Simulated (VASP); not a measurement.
# Sn (P6/mmm) in VASP: notebook

The runs below take Sn through single point, relaxation of cell and atoms, with PBE.

Program: VASP 6.6.1. These are calculated values, not measurements. Logs are shortened: lines on timing, memory, paths and dates and some standing lists are left out, and cuts for length are marked.

## Step 1: The cell of the first run

Symmetry: P6/mmm, No. 191, hexagonal system. Conventional cell: a = 5.456 Å, b = 5.456 Å, c = 3.230 Å, α = 90.00°, β = 90.00°, γ = 120.00°. Within 4.2 Å of Sn (site symmetry 6/mmm) lie 14 Sn at 3.23 to 3.54 Å. Sn (site symmetry -6m2) has 11 Sn at 3.15 to 3.54 Å within 4.1 Å.

This isn't the form of Sn at room conditions, which is tetragonal (white tin).

## Step 2: Single point, PBE

The input, INCAR:

```
SYSTEM = Sn
PREC = Accurate
ENCUT = 520
EDIFF = 1E-6
ISMEAR = 0
SIGMA = 0.1
LREAL = .False.
LASPH = .True.
NELM = 60
ALGO = Normal
ISIF = 2
LWAVE = .False.
LCHARG = .False.
GGA = PE
NBANDS = 28
```

The input, KPOINTS:

```
regular mesh
0
Gamma
  6 6 8
  0 0 0
```

The input, POSCAR:

```
Sn
1.0
    5.4563226679      0.0000000000      0.0000000000
   -2.7281613339      4.7253140416      0.0000000000
    0.0000000000      0.0000000000      3.2301332768
Sn
3
Direct
    0.0000000000      0.0000000000      0.0000000000
    0.3333333333      0.6666666667      0.5000000000
    0.6666666667      0.3333333333      0.5000000000
```

Potentials or basis: VASP PAW PBE potentials, release 64 (Sn_d).

Run with:

```sh
cat potpaw_PBE.64/Sn_d/POTCAR > POTCAR
mpirun -np 1 vasp_std > vasp.out
```

OUTCAR:

```text
SYSTEM = Sn
   PREC = Accurate
   ENCUT = 520
   EDIFF = 1E-6
   ISMEAR = 0
   LREAL = .False.
   LASPH = .True.
   NELM = 60
   ISIF = 2
   GGA = PE

 ion  position               nearest neighbor table
   1  0.000  0.000  0.000-   2 3.54   3 3.54   2 3.54   3 3.54   2 3.54   2 3.54   3 3.54   3 3.54
                             3 3.54   3 3.54   2 3.54   2 3.54
   2  0.333  0.667  0.500-   3 3.15   3 3.15   3 3.15   1 3.54   1 3.54   1 3.54   1 3.54   1 3.54
                             1 3.54
   3  0.667  0.333  0.500-   2 3.15   2 3.15   2 3.15   1 3.54   1 3.54   1 3.54   1 3.54   1 3.54
                             1 3.54

  LATTYP: Found a hexagonal cell.
 ALAT       =     5.4563226679
 C/A-ratio  =     0.5919982144

  Lattice vectors:

 A1 = (   5.4563226679,   0.0000000000,   0.0000000000)
 A2 = (  -2.7281613339,   4.7253140416,   0.0000000000)
 A3 = (   0.0000000000,   0.0000000000,   3.2301332768)

Analysis of symmetry for initial positions (statically):
=====================================================================
 Subroutine PRICEL returns:
 Original cell was already a primitive cell.

 Routine SETGRP: Setting up the symmetry group for a
 hexagonal supercell.

 Subroutine GETGRP returns: Found 24 space group operations
 (whereof 24 operations were pure point group operations)
 out of a pool of 24 trial point group operations.

The static configuration has the point symmetry D_6h.

Analysis of symmetry for dynamics (positions and initial velocities):
=====================================================================
 Subroutine PRICEL returns:
 Original cell was already a primitive cell.

 Routine SETGRP: Setting up the symmetry group for a
 hexagonal supercell.

 Subroutine GETGRP returns: Found 24 space group operations
 (whereof 24 operations were pure point group operations)
 out of a pool of 24 trial point group operations.

The dynamic configuration has the point symmetry D_6h.

 Subroutine INISYM returns: Found 24 space group operations
 (whereof 24 operations are pure point group operations),
 and found     1 'primitive' translations

----------------------------------------------------------------------------------------

                                     Primitive cell

  volume of cell :      83.2820

  direct lattice vectors                    reciprocal lattice vectors
     5.456322668  0.000000000  0.000000000     0.183273619  0.105813073  0.000000000
    -2.728161334  4.725314042  0.000000000     0.000000000  0.211626146  0.000000000
     0.000000000  0.000000000  3.230133277     0.000000000  0.000000000  0.309584749

  length of vectors
     5.456322668  5.456322668  3.230133277     0.211626146  0.211626146  0.309584749

  position of ions in fractional coordinates (direct lattice)
     0.000000000  0.000000000  0.000000000
     0.333333333  0.666666667  0.500000000
     0.666666667  0.333333333  0.500000000

  ion indices of the primitive-cell ions
   primitive index   ion index
                 1           1
                 2           2
                 3           3

----------------------------------------------------------------------------------------

 KPOINTS: regular mesh

Automatic generation of k-mesh.
 Grid dimensions read from file:
 generate k-points for:    6    6    8

 Generating k-lattice:

  Cartesian coordinates                     Fractional coordinates (reciprocal lattice)
     0.030545603  0.017635512  0.000000000     0.166666667  0.000000000  0.000000000
     0.000000000  0.035271024  0.000000000     0.000000000  0.166666667  0.000000000
     0.000000000  0.000000000  0.038698094     0.000000000  0.000000000  0.125000000

  Length of vectors
     0.035271024  0.035271024  0.038698094

  Shift w.r.t. Gamma in fractional coordinates (k-lattice)
     0.000000000  0.000000000  0.000000000

 Subroutine IBZKPT returns following result:
 ===========================================

 Found     35 irreducible k-points:

 Following reciprocal coordinates:
            Coordinates               Weight
  0.000000  0.000000  0.000000      1.000000
  0.166667 -0.000000  0.000000      6.000000
  0.333333 -0.000000  0.000000      6.000000
  0.500000 -0.000000  0.000000      3.000000
  0.166667  0.166667  0.000000      6.000000
  0.333333  0.166667  0.000000     12.000000
[... 16 lines left out ...]
  0.166667 -0.000000  0.375000     12.000000
  0.333333 -0.000000  0.375000     12.000000
 [... further k-points ...]
   k-points           NKPTS =     35   k-points in BZ     NKDIM =     35   number of bands    NBANDS=     28
   number of dos      NEDOS =    301   number of ions     NIONS =      3
   total plane-waves  NPLWV =  42336
   dimension x,y,z NGX =    42 NGY =   42 NGZ =   24
   dimension x,y,z NGXF=    84 NGYF=   84 NGZF=   48
   ions per type =               3
   NGX,Y,Z   is equivalent  to a cutoff of  12.80, 12.80, 12.35 a.u.
   NGXF,Y,Z  is equivalent  to a cutoff of  25.59, 25.59, 24.70 a.u.
 SYSTEM =  Sn
   PREC   = accura    normal or accurate (medium, high low for compatibility)
   ISTART =      0    job   : 0-new  1-cont  2-samecut
   ICHARG =      2    charge: 1-file 2-atom 10-const
   ISPIN  =      1    spin polarized calculation?
   LNONCOLLINEAR =      F non collinear calculations
   LSORBIT =      F    spin-orbit coupling
   LASPH  =      T    aspherical Exc in radial PAW
   ENCUT  =  520.0 eV  38.22 Ry    6.18 a.u.  10.15 10.15  6.01*2*pi/ulx,y,z
   NELM   =     60;   NELMIN=  2; NELMDL= -5     # of ELM steps
   EDIFF  = 0.1E-05   stopping-criterion for ELM
   LREAL  =      F    real-space projection
   EDIFFG = 0.1E-04   stopping-criterion for IOM
   NSW    =      0    number of steps for IOM
   IBRION =     -1    ionic relax: 0-MD 1-quasi-New 2-CG
   NFREE  =      0    steps in history (QN), initial steepest desc. (CG)
   ISIF   =      2    stress and relaxation
   ISYM   =      2    0-nonsym 1-usesym 2-fastsym
   POTIM  = 0.5000    time-step for ionic-motion
   TEBEG  =    0.0;   TEEND  =   0.0 temperature during run
   PSTRESS=    0.0 pullay stress
   NELECT =      42.0000    total number of electrons
   NUPDOWN=      -1.0000    fix difference up-down
   EMIN   =  10.00;   EMAX   =-10.00  energy-range for DOS
   EFERMI =   0.00;   METHOD = LEGACY
   ISMEAR =     0;   SIGMA  =   0.10  broadening in eV -4-tet -1-fermi 0-gaus
   EFERMI_NEDOS =   21; number of points for ismear=-14 and -15
   IALGO  =     38    algorithm
   IMIX   =      4    mixing-type and parameters
     AMIX     =   0.40;   BMIX     =  1.00
     AMIX_MAG =   1.60;   BMIX_MAG =  1.00
  volume/ion in A,a.u.               =      27.76       187.34
  Fermi-wavevector in a.u.,A,eV,Ry     =   1.303089  2.462482 23.103263  1.698042
  Thomas-Fermi vector in A             =   2.434114
   LORBIT       =      0    0 simple, 1 ext, 2 COOP (PROOUT), +10 PAW based schemes
   GGA     = PE    functional components
   LHFCALC =     F    Hartree Fock is set to
   AEXX    =    0.0000 exact exchange contribution
   IVDW    =     0    specifies the selected vdW correction
   LEPSILON=     F    determine dielectric tensor
   LRPA    =     F    only Hartree local field effects (RPA)
 non-spin polarized calculation
 Gauss-broadening in eV      SIGMA  =   0.10
  energy-cutoff  :      520.00
  volume of cell :       83.28
 maximum number of plane-waves:      2274
 NGX is ok and might be reduce to    42
   NGX = 21   NGY = 21   NGZ = 13

 number of electron      42.0000039 magnetization

 Free energy of the ion-electron system (eV)
  ---------------------------------------------------
  ext. energy  EPLUGINS =         0.00000000
  ---------------------------------------------------
  free energy    TOTEN  =       -11.37577515 eV

  energy without entropy =      -11.36885026  energy(sigma->0) =      -11.37231270

 E-fermi :   7.8054     XC(G=0): -10.2601

 val. band max:        7.7995757600   @ k =   0.3333   0.1667   0.5000
 cond. band min:       7.8632451076   @ k =   0.1667  -0.0000   0.3750
 fundamental gap:      0.0636693476
 Fermi energy:         7.8053995185

 k-point     1 :       0.0000    0.0000    0.0000
  band No.  band energies     occupation
      1     -13.8464      2.00000
      2     -13.7518      2.00000
      3     -13.7518      2.00000
      4     -13.7497      2.00000
      5     -13.7003      2.00000
      6     -13.7003      2.00000
[... 20 lines left out ...]
     27      16.0102      0.00000
     28      16.0981      0.00000

 k-point     2 :       0.1667   -0.0000    0.0000
  band No.  band energies     occupation
      1     -13.8450      2.00000
      2     -13.7541      2.00000
      3     -13.7535      2.00000
      4     -13.7466      2.00000
      5     -13.7018      2.00000
      6     -13.7000      2.00000
[... 20 lines left out ...]
     27      15.5259      0.00000
     28      15.7442      0.00000

 k-point     3 :       0.3333   -0.0000    0.0000
  band No.  band energies     occupation
      1     -13.8423      2.00000
      2     -13.7632      2.00000
      3     -13.7568      2.00000
      4     -13.7386      2.00000
      5     -13.7046      2.00000
      6     -13.7016      2.00000
[... 20 lines left out ...]
     27      15.2991      0.00000
     28      15.3944      0.00000

 k-point     4 :       0.5000   -0.0000    0.0000
  band No.  band energies     occupation
      1     -13.8410      2.00000
      2     -13.7696      2.00000
      3     -13.7583      2.00000
      4     -13.7335      2.00000
      5     -13.7111      2.00000
      6     -13.7059      2.00000
[... 578 lines left out ...]
     27      11.2546      0.00000
     28      12.7570      0.00000

 k-point    23 :       0.1667   -0.0000    0.3750
  band No.  band energies     occupation
      1     -13.7771      2.00000
      2     -13.7764      2.00000
      3     -13.7667      2.00000
      4     -13.7633      2.00000
      5     -13.6658      2.00000
      6     -13.6358      2.00000
[... 20 lines left out ...]
     27      11.7494      0.00000
     28      13.4235      0.00000

 k-point    24 :       0.3333   -0.0000    0.3750
  band No.  band energies     occupation
      1     -13.7770      2.00000
      2     -13.7724      2.00000
      3     -13.7583      2.00000
      4     -13.7495      2.00000
      5     -13.6763      2.00000
      6     -13.6495      2.00000
[... 20 lines left out ...]
     27      12.4575      0.00000
     28      14.5323      0.00000

 [... further k-points ...]

------------------------ aborting loop because EDIFF is reached ----------------------------------------

  FORCE on cell =-STRESS in cart. coord.  units (eV):
  Direction    XX          YY          ZZ          XY          YZ          ZX
  --------------------------------------------------------------------------------------
  -------------------------------------------------------------------------------------
  Total        0.0328661      0.0328661     -0.0384290      0.0000000      0.0000000     -0.0000000
  in kB        0.6322771      0.6322771     -0.7392955      0.0000000      0.0000000     -0.0000000
  external PRESSURE =       0.1750863 kB  Pullay stress =       0.0000000 kB

 VOLUME and BASIS-vectors are now :
 -----------------------------------------------------------------------------
  energy-cutoff  :      520.00
  volume of cell :       83.28
      direct lattice vectors                 reciprocal lattice vectors
     5.456322668  0.000000000  0.000000000     0.183273619  0.105813073  0.000000000
    -2.728161334  4.725314042  0.000000000     0.000000000  0.211626146  0.000000000
     0.000000000  0.000000000  3.230133277     0.000000000  0.000000000  0.309584749

 POSITION                                       TOTAL-FORCE (eV/Angst)
 -----------------------------------------------------------------------------------
      0.00000      0.00000      0.00000         0.000000      0.000000      0.000000
     -0.00000      3.15021      1.61507        -0.000000     -0.000000     -0.000000
      2.72816      1.57510      1.61507         0.000000      0.000000      0.000000
 -----------------------------------------------------------------------------------
    total drift:                                0.000000      0.000000     -0.000000

  FREE ENERGIE OF THE ION-ELECTRON SYSTEM (eV)
  ---------------------------------------------------
  free  energy   TOTEN  =       -11.3757751511 eV

  energy  without entropy=      -11.3688502570  energy(sigma->0) =      -11.37231270
```

Run time: 84 s. Hardware: 1 thread of Intel Xeon 8259CL, shared host; peak memory 0.22 GiB.

Results:

```
Free energy            : -11.3758 eV
Pressure               : 0.0 GPa
Band gap on the k mesh : zero (bands 21 and 22 overlap by 3.82 eV)
```

Levels at points of the mesh, in eV from the Fermi level:
```
           k point  band 17  band 18  band 19  band 20  band 21  band 22  band 23  band 24  band 25  band 26
(0.00, 0.00, 0.00)    -5.73    -5.44    -2.53    -2.53    -2.42    -2.42     3.49     6.98     7.63     7.63
(0.50, 0.00, 0.00)    -9.19    -6.54    -4.36     0.93     1.04     2.56     2.82     3.90     5.27     5.33
(0.00, 0.00, 0.50)    -6.63    -2.58    -1.46    -1.11    -0.50    -0.42    -0.42     0.87     0.87     1.93
(0.50, 0.00, 0.50)    -5.67    -5.64    -3.86    -2.53    -1.68    -1.34     0.29     3.40     3.99     4.95
```

Caveat: spin-orbit coupling is left out, which moves the levels of the heavy elements.

## Step 3: Relaxation of cell and atoms, PBE

This run uses another cell than the first one, of 12.84 Å³/atom.

The input, INCAR:

```
SYSTEM = Sn
ALGO     = Normal         ! electronic algorithm
EDIFF    = 1E-6           ! SCF threshold, eV
EDIFFG   = -0.05          ! ionic threshold
ENCUT    = 600            ! plane-wave cutoff, eV
GGA      = PE             ! functional
IBRION   = 2              ! ionic algorithm
ISIF     = 3              ! what is computed and relaxed
ISMEAR   = 0              ! smearing method
LASPH    = .True.         ! aspherical terms in the spheres
LCHARG   = .False.        ! write CHGCAR
LREAL    = .False.        ! projectors in reciprocal space
LWAVE    = .False.        ! write WAVECAR
NELM     = 60             ! most SCF steps
NSW      = 80             ! ionic steps
PREC     = Accurate       ! precision mode
SIGMA    = 0.1            ! smearing width, eV
```

The input, KPOINTS:

```
k-points
0
Gamma
  6 6 8
  0 0 0
```

The input, POSCAR:

```
Sn
1.0
    4.1587154108      0.0000000000      0.0000000000
   -2.0793577054      3.6015531929      0.0000000000
    0.0000000000      0.0000000000      2.5719197868
Sn
3
Direct
    0.0000000000      0.0000000000      0.0000000000
    0.3333333333      0.6666666667      0.5000000000
    0.6666666667      0.3333333333      0.5000000000
```

Potentials or basis: VASP PAW PBE potentials, release 64 (Sn_d).

Run with:

```sh
cat potpaw_PBE.64/Sn_d/POTCAR > POTCAR
mpirun -np 1 vasp_std > vasp.out
```

Run time: 8.3 min. Hardware: 1 thread of Intel Xeon 8259CL, shared host; peak memory 0.2 GiB.

The run converged. Its results:

- Free energy: -11.3462 eV
- Relaxed volume: 27.63 Å³/atom
- Relaxed cell: a = 5.446 Å, b = 5.446 Å, c = 3.227 Å, α = 90.00°, β = 90.00°, γ = 120.00°
- Space group after relaxing (to 0.1 Å): P6/mmm (No. 191)
- Pressure after relaxing: -0.1 GPa
- Band gap on the k mesh: zero (bands 21 and 22 overlap by 3.85 eV)

Stress tensor (GPa, compression positive):
```
-0.02  0.00  0.00
 0.00 -0.02  0.00
 0.00  0.00 -0.13
```

Final structure:
```
Sn
1.0
     5.44641    0.00000    0.00000
    -2.72321    4.71673    0.00000
     0.00000    0.00000    3.22681
Sn
3
Direct
  0.00000 0.00000 0.00000
  0.33333 0.66667 0.50000
  0.66667 0.33333 0.50000
```

Levels at points of the mesh, in eV from the Fermi level:
| k point | band 19 | band 20 | band 21 | band 22 | band 23 | band 24 |
| --- | --- | --- | --- | --- | --- | --- |
| (0.00, 0.00, 0.00) | -2.55 | -2.55 | -2.43 | -2.43 | 3.48 | 6.98 |
| (0.50, 0.00, 0.00) | -4.39 | 0.94 | 1.06 | 2.57 | 2.83 | 3.92 |
| (0.00, 0.00, 0.50) | -1.45 | -1.11 | -0.50 | -0.43 | -0.43 | 0.86 |
| (0.50, 0.00, 0.50) | -3.89 | -2.53 | -1.68 | -1.36 | 0.28 | 3.42 |

Caveat: the volume moved by over 15 % at a fixed basis, so the end points are rough; spin-orbit coupling is left out, which moves the levels of the heavy elements.

The gap in the log of VASP goes by the Fermi energy; the results here count the filled bands.